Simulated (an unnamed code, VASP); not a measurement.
# PbSe2: VASP beside the unnamed code

INCAR

```
ALGO = Normal
EDIFF = 1E-6
ENCUT = 500
GGA = CA
GGA_COMPAT = F
ISIF = 2
ISMEAR = 0
LASPH = T
LCHARG = T
LELF = T
LREAL = F
LVHAR = T
LWAVE = F
NBANDS = 20
NELM = 120
PREC = Accurate
SIGMA = 0.05
```

The input KPOINTS:

```
k-points
0
Gamma
  10 10 10
```

File POSCAR:

```
PbSe2
1.0
    2.0525517140      1.1850412846      5.6842763185
   -2.0525517140      1.1850412846      5.6842763185
    0.0000000000     -2.3700825692      5.6842763185
Pb Se
1 2
Direct
    0.0000000000      0.0000000000      0.0000000000
    0.2316299916      0.2316299916      0.2316299916
    0.7683700084      0.7683700084      0.7683700084
```

Input for the unnamed code:

```yaml
crystal:
  lattice:
    - [2.052551714, 1.1850412846, 5.6842763185]
    - [-2.052551714, 1.1850412846, 5.6842763185]
    - [0.0, -2.3700825692, 5.6842763185]
  atoms:
    - { symbol: Pb, position: [0.0, 0.0, 0.0] }
    - { symbol: Se, position: [0.2316299916, 0.2316299916, 0.2316299916] }
    - { symbol: Se, position: [0.7683700084, 0.7683700084, 0.7683700084] }
basis:
  ecutwfc: 420
  ecutrho_ratio: 4
kpoints:
  mp_grid: { grid: [10, 10, 10] }
hamiltonian:
  xc: lda
scf:
  occupations: { method: gaussian, width: 0.05 }
output:
  forces: true
  stress: true
  eigenvalues: true
  populations: true
```

Alike in both runs: task single point; functional LDA; k mesh 10 × 10 × 10; occupations gaussian, width 0.05 eV; no spin polarisation.

```csv
,VASP,unnamed code
version,VASP 6.6.1,unnamed code
potentials or method,"VASP PAW LDA potentials, release 64 (Pb_d, Se), cutoff 500 eV","scalar-relativistic, plane waves, PAW"
valence electrons in the cell,26,46
```

```tsv
	VASP	unnamed code	unnamed code less VASP
gap on the k mesh at the Fermi level (eV)	none	none	-
pressure (GPa)	-4.3	-4.4	-0.07
traceless stress, the component that is largest in VASP (GPa)	-0.28	-0.30	-0.025
rms of the force components (eV/Å)	0.031	0.028	-0.0029
```

LDA's correlation is that of Perdew and Zunger in VASP and of Perdew and Wang (1992) in the unnamed code. Atom by atom the forces differ by 0.003 eV/Å (rms over components). A gap of «none» marks a metal or a gap that the smearing closes. VASP's potentials hold 26 valence electrons a cell and the unnamed code's 46, so a difference there can come from the potentials and not from the codes.

Spin-orbit coupling is off throughout.

Run times:

- unnamed code: 7.5 s of wall time on 2 threads of an Arm Neoverse V2, started by `dft run input.yaml --threads 2 --pin off --max-ram 2662MiB --backend cpu --events-out ev --progress --plain --runs-dir out`.

Each run was timed once on a host shared with other jobs, which can slow it. A run may also have computed things that aren't shown. The unnamed code was a development build.
